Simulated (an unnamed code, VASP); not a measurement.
Zn in VASP and in the unnamed code

INCAR

```
SYSTEM = Zn
PREC = Accurate
ENCUT = 520
EDIFF = 1E-7
ISMEAR = 0
SIGMA = 0.15
LREAL = .False.
LASPH = .True.
NELM = 60
ALGO = Fast
ISIF = 2
LWAVE = .False.
LCHARG = .False.
GGA = PS
NBANDS = 19
```

Contents of KPOINTS:

```
regular mesh
0
Gamma
  24 24 10
  0 0 0
```

File POSCAR:

```
Zn
1.0
    2.6647980532      0.0000000000      0.0000000000
   -1.3323990266      2.3077828100      0.0000000000
    0.0000000000      0.0000000000      5.0951010000
Zn
2
Direct
    0.3333333333      0.6666666667      0.2500000000
    0.6666666667      0.3333333333      0.7500000000
```

Input for the unnamed code:

```yaml
crystal:
  lattice:
    - [2.6647980532, 0.0, 0.0]
    - [-1.3323990266, 2.30778281, 0.0]
    - [0.0, 0.0, 5.095101]
  atoms:
    - { symbol: Zn, position: [0.3333333333, 0.6666666667, 0.25] }
    - { symbol: Zn, position: [0.6666666667, 0.3333333333, 0.75] }
basis:
  ecutwfc: 420
kpoints:
  mp_grid: { grid: [24, 24, 10] }
hamiltonian:
  xc: pbesol
scf:
  occupations: { method: gaussian, width: 0.15 }
output:
  forces: true
  stress: true
  eigenvalues: true
  write_density: true
  write_potential: true
  elf: true
  volumetric_format: npy
```

Change from the starting cell: strain +0.000 along x and y, +0.030 along z, atoms carried along.

Alike in both runs: task single point; functional PBEsol; k mesh 24 × 24 × 10; occupations gaussian, width 0.15 eV; no spin polarisation.

|  | VASP | unnamed code |
| --- | --- | --- |
| version | VASP 6.6.1 | unnamed code |
| potentials or method | VASP PAW PBE potentials, release 64 (Zn) | scalar-relativistic, plane waves, PAW |
| plane-wave cutoff (eV) | 520 | 420 |
| valence electrons in the cell | 24 | 24 |

The unnamed code gave:

```
gap on the k mesh at the Fermi level (eV)                     : none
pressure (GPa)                                                : -6.6
traceless stress, the component that is largest in VASP (GPa) : 1.45
```

Estimate VASP's values.

gap on the k mesh at the Fermi level (eV): none; pressure (GPa): -6.3; traceless stress, the component that is largest in VASP (GPa): 1.30.

VASP's potentials were made for PBE, not for PBEsol. A gap of «none» marks a metal or a gap that the smearing closes. The functional is the same, so the differences come from potentials, cutoffs and numerics.

Cost of the runs:

- unnamed code: 13 s of wall time on 1 thread of an Arm Neoverse V1, started by `dft run input.yaml --threads 1 --pin off --max-ram 2560MiB --backend cpu --events-out ev --progress --plain --runs-dir out`.

Each run was timed once on a host shared with other jobs, which can slow it. A run may also have computed things that aren't shown. The unnamed code was a development build. These times show the scale of the cost.
